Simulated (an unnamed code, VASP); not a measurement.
**C: VASP beside the unnamed code**

```
C
1.0
     0.00000    1.78340    1.78340
     1.78340    0.00000    1.78340
     1.78340    1.78340    0.00000
C
2
Direct
  0.49248 0.38838 0.46666
  0.75752 0.86162 0.78334
```

Alike in both runs: task single point; functional PBE-based screened hybrid with a share of 0.4 of exact exchange and HFSCREEN = 0.2; k mesh 7 × 7 × 7; occupations fermi-dirac, width 0.05 eV; no spin polarisation.

```csv
,VASP,unnamed code
version,VASP 6.6.1,unnamed code
potentials or method,"VASP PAW PBE potentials, release 64 (C)",unnamed-code PAW
plane-wave cutoff (eV),520,420
valence electrons in the cell,8,8
```

```tsv
	VASP	unnamed code	unnamed code less VASP
gap on the k mesh at the Fermi level (eV)	none	none	-
rms of the force components (eV/Å)	8.989	8.903	-0.0858
```

VASP's potentials were made for PBE, not for PBE-based screened hybrid. Atom by atom the forces differ by 0.088 eV/Å (rms over components). A gap of «none» marks a metal or a gap that the smearing closes.

The k mesh is coarse, so the values compare programs but aren't converged.

How long it took:

- unnamed code: 27 s of wall time on 1 NVIDIA H100 GPU, with 2 threads of an AMD EPYC 7R13 (Zen 3).

Each run was timed once on a shared host, so it is rough. A run may also have computed things that aren't shown. The unnamed code was a development build. These times show the scale of the cost.
